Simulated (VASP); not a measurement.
# FeCu (Cmmm) in VASP: a series of runs

The runs below take FeCu through single point, with PBE.

Everything below comes from runs of VASP 6.6.1. Logs are shortened: lines on timing, memory, paths and dates and some standing lists are left out, and cuts for length are marked.

## Step 1: The cell of the first run

The structure is orthorhombic, space group Cmmm (No. 65). Conventional cell: a = 2.877 Å, b = 3.976 Å, c = 4.138 Å, α = 90.00°, β = 90.00°, γ = 90.00°. Within 3.2 Å of Fe (site symmetry mmm) lie 6 Fe at 2.45 to 2.88 Å and 8 Cu at 2.52 to 2.87 Å. Cu (site symmetry mmm) has 6 Cu at 2.45 to 2.88 Å and 8 Fe at 2.52 to 2.87 Å within 3.2 Å.

## Step 2: Single point, PBE

INCAR

```
ALGO = Normal
EDIFF = 1E-6
ENCUT = 520
GGA = PE
ISIF = 2
ISMEAR = -1
LASPH = T
LCHARG = F
LREAL = F
LWAVE = F
NBANDS = 16
NELM = 80
PREC = Accurate
SIGMA = 0.03
```

KPOINTS

```
k-points
0
Gamma
  12 12 7
```

POSCAR

```
FeCu
1.0
    1.4382720000     -1.9879340000      0.0000000000
    1.4382720000      1.9879340000      0.0000000000
    0.0000000000      0.0000000000      4.1381350000
Fe Cu
1 1
Direct
    0.0000000000      0.0000000000      0.0000000000
    0.5000000000      0.5000000000      0.5000000000
```

Potentials or basis: VASP PAW PBE potentials, release 64 (Fe, Cu).

The run is started by

```
$ cat potpaw_PBE.64/Fe/POTCAR potpaw_PBE.64/Cu/POTCAR > POTCAR
$ mpirun -np 1 vasp_std > vasp.out
```

OUTCAR:

```text
EDIFF = 1E-6
   ENCUT = 520
   GGA = PE
   ISIF = 2
   ISMEAR = -1
   LASPH = T
   LREAL = F
   NELM = 80
   PREC = Accurate

 ion  position               nearest neighbor table
   1  0.000  0.000  0.000-   2 2.52   2 2.52   2 2.52   2 2.52   2 2.87   2 2.87   2 2.87   2 2.87

   2  0.500  0.500  0.500-   1 2.52   1 2.52   1 2.52   1 2.52   1 2.87   1 2.87   1 2.87   1 2.87

  LATTYP: Found a base centered orthorhombic cell.
 ALAT       =     2.8765440000
 B/A-ratio  =     1.3821683242
 C/A-ratio  =     1.4385787250

  Lattice vectors:

 A1 = (   1.4382720000,  -1.9879340000,   0.0000000000)
 A2 = (   1.4382720000,   1.9879340000,   0.0000000000)
 A3 = (   0.0000000000,   0.0000000000,   4.1381350000)

Analysis of symmetry for initial positions (statically):
=====================================================================
 Subroutine PRICEL returns:
 Original cell was already a primitive cell.

 Routine SETGRP: Setting up the symmetry group for a
 base centered orthorhombic supercell.

 Subroutine GETGRP returns: Found  8 space group operations
 (whereof  8 operations were pure point group operations)
 out of a pool of  8 trial point group operations.

The static configuration has the point symmetry D_2h.

Analysis of symmetry for dynamics (positions and initial velocities):
=====================================================================
 Subroutine PRICEL returns:
 Original cell was already a primitive cell.

 Routine SETGRP: Setting up the symmetry group for a
 base centered orthorhombic supercell.

 Subroutine GETGRP returns: Found  8 space group operations
 (whereof  8 operations were pure point group operations)
 out of a pool of  8 trial point group operations.

The dynamic configuration has the point symmetry D_2h.

 Subroutine INISYM returns: Found  8 space group operations
 (whereof  8 operations are pure point group operations),
 and found     1 'primitive' translations

----------------------------------------------------------------------------------------

                                     Primitive cell

[... 76 lines left out ...]
   dimension x,y,z NGXF=    36 NGYF=   36 NGZF=   64
   ions per type =               1   1
   NGX,Y,Z   is equivalent  to a cutoff of  12.20, 12.20, 12.86 a.u.
   NGXF,Y,Z  is equivalent  to a cutoff of  24.39, 24.39, 25.71 a.u.
 SYSTEM =  unknown system
   PREC   = accura    normal or accurate (medium, high low for compatibility)
   ISTART =      0    job   : 0-new  1-cont  2-samecut
   ICHARG =      2    charge: 1-file 2-atom 10-const
   ISPIN  =      1    spin polarized calculation?
   LNONCOLLINEAR =      F non collinear calculations
   LSORBIT =      F    spin-orbit coupling
   LASPH  =      T    aspherical Exc in radial PAW
   ENCUT  =  520.0 eV  38.22 Ry    6.18 a.u.   4.56  4.56  7.69*2*pi/ulx,y,z
   NELM   =     80;   NELMIN=  2; NELMDL= -5     # of ELM steps
   EDIFF  = 0.1E-05   stopping-criterion for ELM
   LREAL  =      F    real-space projection
   EDIFFG = 0.1E-04   stopping-criterion for IOM
   NSW    =      0    number of steps for IOM
   IBRION =     -1    ionic relax: 0-MD 1-quasi-New 2-CG
   NFREE  =      0    steps in history (QN), initial steepest desc. (CG)
   ISIF   =      2    stress and relaxation
   ISYM   =      2    0-nonsym 1-usesym 2-fastsym
   POTIM  = 0.5000    time-step for ionic-motion
   TEBEG  =    0.0;   TEEND  =   0.0 temperature during run
   PSTRESS=    0.0 pullay stress
   NELECT =      19.0000    total number of electrons
   NUPDOWN=      -1.0000    fix difference up-down
   EMIN   =  10.00;   EMAX   =-10.00  energy-range for DOS
   EFERMI =   0.00;   METHOD = LEGACY
   ISMEAR =    -1;   SIGMA  =   0.03  broadening in eV -4-tet -1-fermi 0-gaus
   EFERMI_NEDOS =   21; number of points for ismear=-14 and -15
   IALGO  =     38    algorithm
   IMIX   =      4    mixing-type and parameters
     AMIX     =   0.40;   BMIX     =  1.00
     AMIX_MAG =   1.60;   BMIX_MAG =  1.00
  volume/ion in A,a.u.               =      11.83        79.84
  Fermi-wavevector in a.u.,A,eV,Ry     =   1.521599  2.875405 31.501064  2.315263
  Thomas-Fermi vector in A             =   2.630292
   LORBIT       =      0    0 simple, 1 ext, 2 COOP (PROOUT), +10 PAW based schemes
   GGA     = PE    functional components
   LHFCALC =     F    Hartree Fock is set to
   AEXX    =    0.0000 exact exchange contribution
   IVDW    =     0    specifies the selected vdW correction
   LEPSILON=     F    determine dielectric tensor
   LRPA    =     F    only Hartree local field effects (RPA)
 non-spin polarized calculation
  energy-cutoff  :      520.00
  volume of cell :       23.66
 maximum number of plane-waves:       652
   NGX =  9   NGY =  9   NGZ = 15

 number of electron      18.9999983 magnetization

 Free energy of the ion-electron system (eV)
  ---------------------------------------------------
  ext. energy  EPLUGINS =         0.00000000
  ---------------------------------------------------
  free energy    TOTEN  =       -11.02164146 eV

  energy without entropy =      -11.00524502  energy(sigma->0) =      -11.01344324

 E-fermi :   6.4364     XC(G=0): -12.8272

 val. band max:        6.4330016237   @ k =   0.0833   0.0000   0.1429
 cond. band min:       6.4375156348   @ k =   0.5000   0.0833   0.0000
 fundamental gap:      0.0045140111
 Fermi energy:         6.4363813780

 k-point     1 :       0.0000    0.0000    0.0000
  band No.  band energies     occupation
      1      -2.2977      2.00000
      2       1.7848      2.00000
      3       2.8328      2.00000
      4       3.8812      2.00000
      5       4.0216      2.00000
      6       4.4251      2.00000
[... 433 lines left out ...]
      3       2.8759      2.00000
      4       3.0932      2.00000
      5       3.4099      2.00000
      6       4.1961      2.00000
[... 8 lines left out ...]
     15      20.4024      0.00000
     16      20.6325      0.00000

 [... further k-points ...]
[... 5 lines left out ...]
  --------------------------------------------------------------------------------------
  -------------------------------------------------------------------------------------
  Total       -1.8585620     -1.7070217     -0.5122315     -0.0000000      0.0000000      0.0000000
  in kB     -125.8374737   -115.5771507    -34.6816112     -0.0000000      0.0000000      0.0000000
  external PRESSURE =     -92.0320785 kB  Pullay stress =       0.0000000 kB

 VOLUME and BASIS-vectors are now :
 -----------------------------------------------------------------------------
  energy-cutoff  :      520.00
  volume of cell :       23.66
      direct lattice vectors                 reciprocal lattice vectors
     1.438272000 -1.987934000  0.000000000     0.347639389 -0.251517405  0.000000000
     1.438272000  1.987934000  0.000000000     0.347639389  0.251517405  0.000000000
     0.000000000  0.000000000  4.138135000     0.000000000  0.000000000  0.241654755

 POSITION                                       TOTAL-FORCE (eV/Angst)
 -----------------------------------------------------------------------------------
      0.00000      0.00000      0.00000        -0.000000      0.000000      0.000000
      1.43827      0.00000      2.06907         0.000000     -0.000000      0.000000
 -----------------------------------------------------------------------------------
    total drift:                               -0.000000     -0.000000     -0.000000

  FREE ENERGIE OF THE ION-ELECTRON SYSTEM (eV)
  ---------------------------------------------------
  free  energy   TOTEN  =       -11.0216414573 eV

  energy  without entropy=      -11.0052450206  energy(sigma->0) =      -11.01344324
```

OSZICAR:

```text
N       E                     dE             d eps       ncg     rms          rms(c)
DAV:   1     0.909359282470E+02    0.90936E+02   -0.88774E+03  5872   0.178E+03
DAV:   2    -0.106395362777E+02   -0.10158E+03   -0.95081E+02  5512   0.261E+02
DAV:   3    -0.134321349562E+02   -0.27926E+01   -0.26847E+01  6720   0.611E+01
DAV:   4    -0.134576051854E+02   -0.25470E-01   -0.25458E-01  6552   0.570E+00
DAV:   5    -0.134581045535E+02   -0.49937E-03   -0.49936E-03  6928   0.811E-01    0.130E+01
DAV:   6    -0.118248511432E+02    0.16333E+01   -0.15872E+01  5848   0.126E+02    0.617E+00
DAV:   7    -0.113580321246E+02    0.46682E+00   -0.35060E+00  7008   0.725E+01    0.686E+00
DAV:   8    -0.110639272840E+02    0.29410E+00   -0.17465E+00  7920   0.427E+01    0.164E+00
DAV:   9    -0.110262681128E+02    0.37659E-01   -0.11761E-01  8568   0.931E+00    0.504E-01
DAV:  10    -0.110223380101E+02    0.39301E-02   -0.51927E-03  8576   0.171E+00    0.188E-01
DAV:  11    -0.110216774798E+02    0.66053E-03   -0.40251E-04  8728   0.768E-01    0.406E-02
DAV:  12    -0.110216576794E+02    0.19800E-04   -0.10526E-04  8408   0.217E-01    0.430E-02
DAV:  13    -0.110216443646E+02    0.13315E-04   -0.15891E-05  7656   0.157E-01    0.174E-02
DAV:  14    -0.110216416255E+02    0.27391E-05   -0.10271E-05  7616   0.130E-01    0.558E-03
DAV:  15    -0.110216414573E+02    0.16819E-06   -0.11696E-06  3208   0.407E-02
   1 F= -.11021641E+02 E0= -.11013443E+02  d E =-.163964E-01
```

stdout:

```text
POSCAR found type information on POSCAR FeCu
 POSCAR found :  2 types and       2 ions
 scaLAPACK will be used
 LDA part: xc-table for (Slater+PW92), standard interpolation
 POSCAR, INCAR and KPOINTS ok, starting setup
 FFT: planning ... GRIDC
 FFT: planning ... GRID_SOFT
 FFT: planning ... GRID
 WAVECAR not read
 entering main loop
```

It took 36 s on 1 thread of AMD EPYC 9R45 (Zen 5), shared host; peak memory 0.16 GiB.

What came out:

```yaml
Free_energy: -11.0216 eV
Pressure: -9.2 GPa
Band_gap_on_the_k_mesh: zero (an odd number of electrons rules out a gap without spin polarisation)
```

Stress tensor (GPa, compression positive):
```
-12.58   0.00   0.00
  0.00 -11.56   0.00
  0.00   0.00  -3.47
```

Caveat: the cell stands under tension; the run has no spin polarisation. Spin polarisation is off, so any magnetic state and its effect on volume and gap are missing.

## Step 3: Single point, PBE, collinear spin, zero start

INCAR

```
ALGO = Normal
EDIFF = 1E-6
ENCUT = 520
GGA = PE
ISIF = 2
ISMEAR = -1
ISPIN = 2
LASPH = True
LCHARG = True
LELF = True
LMAXMIX = 4
LORBIT = 11
LREAL = False
LVHAR = True
LWAVE = False
MAGMOM = 0 0
NBANDS = 20
NELM = 150
NUPDOWN = 0.0
PREC = Accurate
SIGMA = 0.03
```

KPOINTS is that of step 2.

POSCAR is that of step 2.

Potentials or basis: VASP PAW PBE potentials, release 64 (Fe, Cu).

The run is started by

```
$ cat potpaw_PBE.64/Fe/POTCAR potpaw_PBE.64/Cu/POTCAR > POTCAR
$ mpirun -np 1 vasp_std > vasp.out
```

Wall time 84 s (1 thread of AMD EPYC 9R45 (Zen 5), shared host); peak memory 0.21 GiB.

It converged, with:

* Free energy: -11.0216 eV
* Pressure: -9.3 GPa
* Net moment: 0.00 μB per cell
* Valence electrons inside the program's atomic spheres: Fe 7.14; Cu 10.03

Stress tensor (GPa, compression positive):
```
-12.72   0.00   0.00
  0.00 -11.69   0.00
  0.00   0.00  -3.60
```

Caveat: the cell stands under tension; the total moment is fixed, so each spin has its own Fermi level.

## Step 4: Single point, PBE, collinear spin, ferromagnetic start

INCAR

```
SYSTEM = FeCu
PREC     = Accurate       ! precision mode
ENCUT    = 520            ! plane-wave cutoff, eV
EDIFF    = 1E-7           ! SCF threshold, eV
ISMEAR   = -1             ! smearing method
SIGMA    = 0.03           ! smearing width, eV
LREAL    = .False.        ! projectors in reciprocal space
LASPH    = .True.         ! aspherical terms in the spheres
NELM     = 150            ! most SCF steps
ALGO     = Normal         ! electronic algorithm
ISIF     = 2              ! what is computed and relaxed
LWAVE    = .False.        ! write WAVECAR
LCHARG   = .False.        ! write CHGCAR
ISPIN    = 2              ! spin polarisation
MAGMOM   = 0.65 0         ! initial moments
LORBIT   = 11             ! projections on sites
NUPDOWN  = 0.65           ! fixed moment
LMAXMIX  = 4              ! l up to which the mixer works
GGA      = PE             ! functional
NBANDS   = 20             ! bands
```

KPOINTS

```
Automatic mesh
0
Gamma
  12 12 7
  0 0 0
```

POSCAR is that of step 3.

The run is started by

```
$ cat potpaw_PBE.64/Fe/POTCAR potpaw_PBE.64/Cu/POTCAR > POTCAR
$ mpirun -np 1 vasp_std > vasp.out
```

It took 1.8 min on 1 thread of AMD EPYC 9R45 (Zen 5), shared host; peak memory 0.21 GiB.

The run converged. Its results:

| Item | Value |
| --- | --- |
| Free energy | -11.1405 eV |
| Pressure | -7.2 GPa |
| Net moment | 0.65 μB per cell |
| Site moments | Fe +0.79; Cu -0.09 μB |
| Valence electrons inside the program's atomic spheres | Fe 7.14; Cu 10.03 |

Stress tensor (GPa, compression positive):
```
-10.37   0.00   0.00
  0.00  -7.92   0.00
  0.00   0.00  -3.20
```

Caveat: the cell stands under tension; the total moment is fixed, so each spin has its own Fermi level.

## Step 5: The runs side by side

| spin | fixed moment (μB) | pressure (GPa) | moment (μB) |
| --- | --- | --- | --- |
| off | - | -9.2 | - |
| collinear, zero start | 0.0 | -9.3 | 0.00 |
| collinear, ferromagnetic start | 0.65 | -7.2 | 0.65 |

Alike in all rows: task single point; level PBE; potentials or basis VASP PAW PBE potentials, release 64 (Fe, Cu); cell as given; k mesh 12 × 12 × 7; cutoff (eV) 520; smearing fermi-dirac 0.03 eV.

Caveats: the cell stands under tension; the total moment is fixed, so each spin has its own Fermi level (at least some runs).

Total energies depend on the potentials used, so only differences within one code and one set of settings carry meaning.
